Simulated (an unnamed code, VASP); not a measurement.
# Two plane-wave programs on SiNi

File INCAR:

```
SYSTEM = SiNi
  PREC = Accurate
  ENCUT = 690
  EDIFF = 1E-6
  ISMEAR = 0
  SIGMA = 0.1
  LREAL = .False.
  LASPH = .True.
  NELM = 120
  ALGO = Normal
  ISIF = 2
  LWAVE = .False.
  LCHARG = .True.
  GGA = PE
  LELF = .True.
  LVHAR = .True.
  NBANDS = 30
  GGA_COMPAT = .False.
```

KPOINTS

```
regular mesh
0
Gamma
  12 10 8
  0 0 0
```

POSCAR

```
SiNi
1.0
    3.0266200000      0.0000000000      0.0000000000
    0.0000000000      3.2735000000      0.0000000000
    0.0000000000      0.0000000000      4.6977600000
Si Ni
2 2
Direct
    0.5000000000      0.5000000000      0.8423000000
    0.0000000000      0.0000000000      0.1577000000
    0.5000000000      0.5000000000      0.3442200000
    0.0000000000      0.0000000000      0.6557800000
```

Input for the unnamed code:

```yaml
crystal:
  lattice:
    - [3.02662, 0.0, 0.0]
    - [0.0, 3.2735, 0.0]
    - [0.0, 0.0, 4.69776]
  atoms:
    - { symbol: Si, position: [0.5, 0.5, 0.8423] }
    - { symbol: Si, position: [0.0, 0.0, 0.1577] }
    - { symbol: Ni, position: [0.5, 0.5, 0.34422] }
    - { symbol: Ni, position: [0.0, 0.0, 0.65578] }
basis:
  ecutwfc: 420
kpoints:
  mp_grid: { grid: [12, 10, 8] }
hamiltonian:
  xc: pbe
scf:
  occupations: { method: gaussian, width: 0.1 }
output:
  forces: true
  stress: true
  eigenvalues: true
```

Alike in both runs: task single point; functional PBE; k mesh 12 × 10 × 8; occupations gaussian, width 0.1 eV; no spin polarisation.

```csv
,VASP,unnamed code
version,VASP 6.6.1,unnamed code
potentials or method,"VASP PAW PBE potentials, release 64 (Si, Ni_sv_GW)","scalar-relativistic, plane waves, PAW"
plane-wave cutoff (eV),690,420
valence electrons in the cell,44,44
```

VASP gave:

| Quantity | Value |
| --- | --- |
| gap on the k mesh at the Fermi level (eV) | none |
| pressure (GPa) | 0.5 |
| traceless stress, the component that is largest in VASP (GPa) | -0.82 |
| rms of the force components (eV/Å) | 0.068 |

**Question.** What did the unnamed code give for the same quantities?

**Answer.** gap on the k mesh at the Fermi level (eV): none; pressure (GPa): 1.1; traceless stress, the component that is largest in VASP (GPa): -0.81; rms of the force components (eV/Å): 0.065.

Atom by atom the forces differ by 0.003 eV/Å (rms over components). A gap of «none» marks a metal or a gap that the smearing closes. With one functional, cell and mesh, what is left measures potentials, basis and numerics.

Run times:

- unnamed code: 11 s of wall time on 1 thread of an Arm Neoverse V2, started by `dft run input.yaml --threads 1 --pin off --max-ram 2560MiB --backend cpu --events-out ev --progress --plain --runs-dir out`.

Each time is that of a single run on a host shared with other jobs, which can slow it. A time includes anything else that the run computed. The unnamed code was a development build.
